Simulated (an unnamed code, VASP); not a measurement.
# CdSe in VASP and in the unnamed code

```
Cd Se
1.0
     0.00000    2.97403    2.97403
     2.97403    0.00000    2.97403
     2.97403    2.97403    0.00000
Cd Se
1 1
Direct
  0.00000 0.00000 0.00000
  0.25000 0.25000 0.25000
```

Change from the starting cell: strained cell.

Alike in both runs: functional LDA; k mesh 10 × 10 × 10; occupations gaussian, width 0.02 eV; no spin polarisation.

The unnamed code relaxed the structure, and its values are those at the end. VASP's run is a single point on that final structure, the one shown.

```csv
,VASP,unnamed code
version,VASP 6.6.1,unnamed code
potentials or method,"VASP PAW LDA potentials, release 64 (Cd, Se)","scalar-relativistic, plane waves, PAW"
plane-wave cutoff (eV),500,420
valence electrons in the cell,18,36
```

|  | VASP | unnamed code | unnamed code less VASP |
| --- | --- | --- | --- |
| gap on the k mesh at the Fermi level (eV) | 0.50 | 0.47 | -0.035 |
| least direct gap on the mesh (eV) | 0.50 | 0.47 | -0.035 |
| pressure (GPa) | 2.4 | 1.9 | -0.55 |

The unnamed code warns that its potentials were made for another functional, while VASP's fit it. LDA's correlation is that of Perdew and Zunger in VASP and of Perdew and Wang (1992) in the unnamed code. VASP's potentials hold 18 valence electrons a cell and the unnamed code's 36, so a difference there can come from the potentials and not from the codes. The unnamed code's warnings: stress scf threshold loose.

Cost of the runs:

- unnamed code: 1.6 s of wall time on 4 threads of an Intel Xeon Platinum 8488C (Sapphire Rapids), started by `dft run input.yaml --threads 4 --pin off --max-ram 10240MiB --backend cpu --events-out ev --progress --plain --runs-dir out`.

Each run was timed once on a host shared with other jobs, which can slow it. The unnamed code's time covers its whole relaxation. The unnamed code was a development build.
